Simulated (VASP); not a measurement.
**H4C17: single point with LDA**

H4C17, a slab with vacuum:

```
H C
1.0
     5.04874    0.00000    0.00000
     2.52437    4.37234    0.00000
     0.00000    0.00000   16.67643
H C
4 17
Direct
  0.16667 0.16667 0.05996
  0.66667 0.16667 0.05996
  0.16667 0.66667 0.05996
  0.66667 0.66667 0.05996
  0.16667 0.16667 0.12593
  0.66667 0.16667 0.12593
  0.16667 0.66667 0.12593
  0.66667 0.66667 0.12593
  0.83333 0.33333 0.15683
  0.33333 0.33333 0.15683
  0.83333 0.83333 0.15683
  0.33333 0.83333 0.15683
  0.83566 0.33567 0.25693
  0.32865 0.33568 0.25695
  0.83567 0.82865 0.25695
  0.33333 0.83334 0.24040
  0.01881 0.99061 0.28052
  0.49060 0.99060 0.28053
  0.00001 0.50001 0.27554
  0.49061 0.51880 0.28052
  0.33340 0.83336 0.33826
```

* Program: VASP 6.6.1
* Task: single point
* Functional: LDA
* Potentials or basis: VASP PAW LDA potentials, release 64 (H, C)
* Cutoff: 520 eV
* k mesh: 2 × 2 × 1
* Occupations: fermi-dirac, width 0.05 eV
* Spin: collinear spin
* Starting moments: [0.0, 0.0, 0.0, 0.0, 0.0, 0.0, 0.0, 0.0, 0.0, 0.0, 0.0, 0.0, 0.0, 0.0, 0.0, 0.0, 0.0, 0.0, 0.0, 0.0, 1.0] μB
* Dipole correction: no
* Further INCAR settings: LREAL = Auto; ALGO = Normal; EDIFF = 1e-07; NBANDS = 56

- Largest force: 5.496 eV/Å
- Net moment: 0.36 μB per cell
- Site moments: H +0.00; C -0.00, +0.00, +0.01, +0.02, +0.05, +0.06 (each value once) μB
- Valence electrons inside the program's atomic spheres: H 0.67, 0.68 (each value once); C 2.59, 2.50, 2.64, 2.72, 2.48, 2.60, 2.24 (each value once)

Forces on the atoms (eV/Å):
```
H    0.000  0.000 -0.306
H    0.000  0.000 -0.517
H    0.000  0.000 -0.306
H    0.000  0.000 -0.306
C    0.000  0.309  2.047
C    0.000  0.000  2.069
C   -0.268 -0.155  2.048
C    0.268 -0.154  2.047
C   -0.307 -0.177 -0.603
C    0.307 -0.177 -0.602
C    0.000  0.355 -0.602
C    0.001  0.000 -5.496
C    0.236  0.136  0.225
C   -0.230  0.134  0.221
C    0.002 -0.266  0.221
C   -0.002 -0.002  0.379
C   -0.278  0.159 -0.039
C    0.278  0.160 -0.038
C   -0.004 -0.002  0.003
C   -0.001 -0.320 -0.038
C   -0.002 -0.001 -0.406
```

Levels at points of the mesh, in eV from the Fermi level:
Spin up:
```
           k point  band 34  band 35  band 36  band 37  band 38  band 39
(0.00, 0.00, 0.00)    -2.02    -2.02    -0.49    -0.03     1.97     2.79
(0.50, 0.00, 0.00)    -3.40    -3.10    -0.20     0.15     2.81     2.93
(0.50, 0.50, 0.00)    -3.40    -3.10    -0.20     0.15     2.81     2.93
(0.00, 0.50, 0.00)    -3.40    -3.10    -0.20     0.15     2.81     2.93
```
Spin down:
```csv
k point,band 33,band 34,band 35,band 36,band 37,band 38,band 39,band 40
"(0.00, 0.00, 0.00)",-3.37,-2.01,-2.01,-0.34,0.10,2.03,2.83,3.93
"(0.50, 0.00, 0.00)",-3.70,-3.37,-3.05,-0.05,0.30,2.85,2.97,3.64
"(0.50, 0.50, 0.00)",-3.71,-3.37,-3.05,-0.05,0.30,2.85,2.97,3.64
"(0.00, 0.50, 0.00)",-3.70,-3.37,-3.05,-0.05,0.30,2.85,2.97,3.64
```

It took 6.3 min on 1 thread of Oxide Virtual Turin-like Processor, on a shared host, peak memory 0.41 GiB.

Caveat: the k points lie up to 0.72 Å⁻¹ apart; there is no dipole correction, which matters where the two faces differ.
